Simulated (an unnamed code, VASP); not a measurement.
**W7Au: VASP beside the unnamed code**

```
CELL_PARAMETERS angstrom
0.00000 4.40327 4.40327
4.40327 0.00000 4.40327
4.40327 4.40327 0.00000
ATOMIC_POSITIONS crystal
W 0.20763 0.79237 0.79237
W 0.79237 0.20763 0.20763
W 0.79237 0.20763 0.79237
W 0.20763 0.79237 0.20763
W 0.79237 0.79237 0.20763
W 0.20763 0.20763 0.79237
W 0.25000 0.25000 0.25000
Au 0.50000 0.50000 0.50000
```

Alike in both runs: functional PBE; k mesh 4 × 4 × 4; occupations gaussian, width 0.1 eV; no spin polarisation.

The unnamed code relaxed the structure, and its values are those at the end. VASP's run is a single point on that final structure, the one shown.

```csv
,VASP,unnamed code
version,VASP 6.6.1,unnamed code
potentials or method,"VASP PAW PBE potentials, release 64 (W_sv, Au_sv_GW)","scalar-relativistic, plane waves, PAW"
plane-wave cutoff (eV),540,420
valence electrons in the cell,117,117
```

|  | VASP | unnamed code | unnamed code less VASP |
| --- | --- | --- | --- |
| gap on the k mesh at the Fermi level (eV) | none | none | - |
| pressure (GPa) | 0.4 | 0.1 | -0.35 |
| rms of the force components (eV/Å) | 0.011 | 0.013 | +0.0012 |

A gap of «none» marks a metal or a gap that the smearing closes. The functional is the same, so the differences come from potentials, cutoffs and numerics.

Neither program's run includes spin-orbit coupling.

Time and hardware:

- unnamed code: 42 s of wall time on 1 thread of an AMD EPYC 7B13 (Zen 3), started by `dft run input.yaml --threads 1 --pin off --max-ram 2560MiB --backend cpu --events-out ev --progress --plain --runs-dir out`.

Each run was timed once on a host shared with other jobs, which can slow it. The unnamed code's time covers its whole relaxation, of 6 steps. The unnamed code was a development build.
